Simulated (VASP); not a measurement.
# Al2Ru (I4/mmm) in VASP: notebook, part 2 of 2

VASP 6.6.1.

### 5 Single point, r2SCAN (14.13 Å³/atom)

Contents of POSCAR:

```
Al2Ru
1.0
   -1.5754124531      1.5754124531      4.2694639366
    1.5754124531     -1.5754124531      4.2694639366
    1.5754124531      1.5754124531     -4.2694639366
Al Ru
2 1
Direct
    0.6584117454      0.6584117454      0.0000000000
    0.3415882546      0.3415882546      0.0000000000
    0.0000000000      0.0000000000      0.0000000000
```

Contents of INCAR.step1:

```
SYSTEM = Al2Ru
PREC = Accurate ; ENCUT = 520
ISMEAR = 0 ; SIGMA = 0.1
LREAL = .FALSE. ; LASPH = .TRUE.
NELM = 100 ; NBANDS = 17
GGA = PE ; ALGO = Normal
EDIFF = 1E-4 ; LWAVE = .TRUE.
LCHARG = .FALSE.
```

Contents of INCAR.step2:

```
SYSTEM = Al2Ru
PREC = Accurate ; ENCUT = 520
EDIFF = 1E-7 ; ISMEAR = 0
SIGMA = 0.1 ; LREAL = .FALSE.
LASPH = .TRUE. ; NELM = 100
ALGO = Normal ; ISIF = 2
LWAVE = .FALSE. ; LCHARG = .FALSE.
METAGGA = R2SCAN ; LMIXTAU = .TRUE.
NBANDS = 17 ; ISTART = 1
```

Contents of KPOINTS:

```
regular mesh
0
G
  18 18 18
  0 0 0
```

Potentials or basis: VASP PAW PBE potentials, release 64 (Al, Ru_pv).

Started as:

```
$ cat potpaw_PBE.64/Al/POTCAR potpaw_PBE.64/Ru_pv/POTCAR > POTCAR
$ cp INCAR.step1 INCAR
$ mpirun -np 1 vasp_std > vasp.out
$ cp INCAR.step2 INCAR
$ mpirun -np 1 vasp_std > vasp.out
```

OUTCAR:

```text
SYSTEM = Al2Ru
   PREC = Accurate
   ENCUT = 520
   EDIFF = 1E-7
   ISMEAR = 0
   LREAL = .FALSE.
   LASPH = .TRUE.
   NELM = 100
   ISIF = 2
   METAGGA = R2SCAN
   ISTART = 1

 ion  position               nearest neighbor table
   1  0.658  0.658  0.000-   3 2.61   3 2.61   3 2.61   3 2.61   2 2.71   2 2.72   2 2.72   2 2.72
                             2 2.72   3 2.92
   2  0.342  0.342  0.000-   3 2.61   3 2.61   3 2.61   3 2.61   1 2.71   1 2.72   1 2.72   1 2.72
                             1 2.72   3 2.92
   3  0.000  0.000  0.000-   1 2.61   1 2.61   2 2.61   1 2.61   2 2.61   2 2.61   1 2.61   2 2.61
                             1 2.92   2 2.92

  LATTYP: Found a body centered tetragonal cell.
 ALAT       =     3.1508249062
 C/A-ratio  =     2.7100610562

  Lattice vectors:

 A1 = (  -1.5754124531,   1.5754124531,   4.2694639366)
 A2 = (   1.5754124531,  -1.5754124531,   4.2694639366)
 A3 = (   1.5754124531,   1.5754124531,  -4.2694639366)

Analysis of symmetry for initial positions (statically):
=====================================================================
 Subroutine PRICEL returns:
 Original cell was already a primitive cell.

 Routine SETGRP: Setting up the symmetry group for a
 body centered tetragonal supercell.

 Subroutine GETGRP returns: Found 16 space group operations
 (whereof 16 operations were pure point group operations)
 out of a pool of 16 trial point group operations.

The static configuration has the point symmetry D_4h.

Analysis of symmetry for dynamics (positions and initial velocities):
=====================================================================
 Subroutine PRICEL returns:
 Original cell was already a primitive cell.

 Routine SETGRP: Setting up the symmetry group for a
 body centered tetragonal supercell.

 Subroutine GETGRP returns: Found 16 space group operations
 (whereof 16 operations were pure point group operations)
 out of a pool of 16 trial point group operations.

The dynamic configuration has the point symmetry D_4h.
[... 120 lines left out ...]
     AMIX     =   0.40;   BMIX     =  1.00
     AMIX_MAG =   1.60;   BMIX_MAG =  1.00
  volume/ion in A,a.u.               =      14.13        95.34
  Fermi-wavevector in a.u.,A,eV,Ry     =   1.274513  2.408480 22.101071  1.624383
  Thomas-Fermi vector in A             =   2.407277
   LORBIT       =      0    0 simple, 1 ext, 2 COOP (PROOUT), +10 PAW based schemes
   METAGGA = R2SCAN    functional components
   LHFCALC =     F    Hartree Fock is set to
   AEXX    =    0.0000 exact exchange contribution
   IVDW    =     0    specifies the selected vdW correction
   LEPSILON=     F    determine dielectric tensor
   LRPA    =     F    only Hartree local field effects (RPA)
 non-spin polarized calculation
 Gauss-broadening in eV      SIGMA  =   0.10
  energy-cutoff  :      520.00
  volume of cell :       42.39
 maximum number of plane-waves:      1164
   NGX = 17   NGY = 17   NGZ = 17

 number of electron      19.9999999 magnetization

 Free energy of the ion-electron system (eV)
  ---------------------------------------------------
  ext. energy  EPLUGINS =         0.00000000
  ---------------------------------------------------
  free energy    TOTEN  =       -41.15351495 eV

  energy without entropy =      -41.15293340  energy(sigma->0) =      -41.15322418

 E-fermi :  10.2230     XC(G=0): -12.7108

 val. band max:       10.1987469072   @ k =  -0.2778   0.2778   0.0000
 cond. band min:      10.2552504301   @ k =   0.5000   0.5000   0.1667
 fundamental gap:      0.0565035228
 Fermi energy:        10.2229724569

 k-point     1 :       0.0000    0.0000    0.0000
  band No.  band energies     occupation
      1     -33.8495      2.00000
      2     -33.8495      2.00000
      3     -33.7569      2.00000
      4      -1.1748      2.00000
      5       4.5870      2.00000
      6       6.3978      2.00000
[... 457 lines left out ...]
      4      -0.2322      2.00000
      5       5.0796      2.00000
      6       6.3221      2.00000
[... 9 lines left out ...]
     16      18.7369      0.00000
     17      19.5250      0.00000

 [... further k-points ...]

------------------------ aborting loop because EDIFF is reached ----------------------------------------

  FORCE on cell =-STRESS in cart. coord.  units (eV):
  Direction    XX          YY          ZZ          XY          YZ          ZX
  --------------------------------------------------------------------------------------
  -------------------------------------------------------------------------------------
  Total       -1.3618861     -1.3618861     -1.3972078      0.0000000      0.0000000      0.0000000
  in kB      -51.4789268    -51.4789268    -52.8140781      0.0000000      0.0000000      0.0000000
  external PRESSURE =     -51.9239772 kB  Pullay stress =       0.0000000 kB

 VOLUME and BASIS-vectors are now :
 -----------------------------------------------------------------------------
  energy-cutoff  :      520.00
  volume of cell :       42.39
      direct lattice vectors                 reciprocal lattice vectors
    -1.575412453  1.575412453  4.269463937     0.000000000  0.317377204  0.117110721
     1.575412453 -1.575412453  4.269463937     0.317377204  0.000000000  0.117110721
     1.575412453  1.575412453 -4.269463937     0.317377204  0.317377204  0.000000000

 POSITION                                       TOTAL-FORCE (eV/Angst)
 -----------------------------------------------------------------------------------
      0.00000      0.00000      5.62213        -0.000000     -0.000000      0.012309
      0.00000      0.00000      2.91680         0.000000      0.000000     -0.012309
      0.00000      0.00000      0.00000        -0.000000     -0.000000      0.000000
 -----------------------------------------------------------------------------------
    total drift:                                0.000000     -0.000000      0.000000

  FREE ENERGIE OF THE ION-ELECTRON SYSTEM (eV)
  ---------------------------------------------------
  free  energy   TOTEN  =       -41.1535149528 eV

  energy  without entropy=      -41.1529333991  energy(sigma->0) =      -41.15322418
```

It took 60 min on 1 thread of Oxide Virtual Turin-like, shared host; peak memory 0.44 GiB.

Results:

```yaml
Free_energy: -41.1535 eV
Pressure: -5.2 GPa
Largest_force: 0.012 eV/Å
Band_gap_on_the_k_mesh: zero (bands 10 and 11 overlap by 0.05 eV)
```

Forces in eV/Å, atoms in the order of the input:
```
Al   0.000  0.000  0.012
Al   0.000  0.000 -0.012
Ru   0.000  0.000  0.000
```

Stress tensor (GPa, compression positive):
```
-5.15  0.00  0.00
 0.00 -5.15  0.00
 0.00  0.00 -5.28
```

Caveat: the cell stands under tension; the PAW data sets were made with another functional, which shifts forces and pressure a little.

### 6 Overview

| cell | gap on the mesh (eV) | pressure (GPa) | largest force (eV/Å) |
| --- | --- | --- | --- |
| a = 4.816 Å, angles 141.8, 141.8, 55.1°, 3 atoms, atomic positions A | none | -5.2 | 0.01 |
| a = 4.866 Å, angles 141.9, 141.9, 55.0°, 3 atoms, atomic positions B | none | -9.5 | 0.01 |
| a = 4.765 Å, angles 141.8, 141.8, 55.2°, 3 atoms, atomic positions C | none | -0.1 | 0.01 |

Alike in all rows: task single point; level r2SCAN; potentials or basis VASP PAW PBE potentials, release 64 (Al, Ru_pv); no spin polarisation; k mesh 18 × 18 × 18; cutoff (eV) 520; smearing gaussian 0.1 eV.

Caveats: the PAW data sets were made with another functional, which shifts forces and pressure a little; the cell stands under tension (at least some runs).

Total energies depend on the potentials used, so only differences within one code and one set of settings carry meaning.

The gap in the log of VASP goes by the Fermi energy; the results here count the filled bands.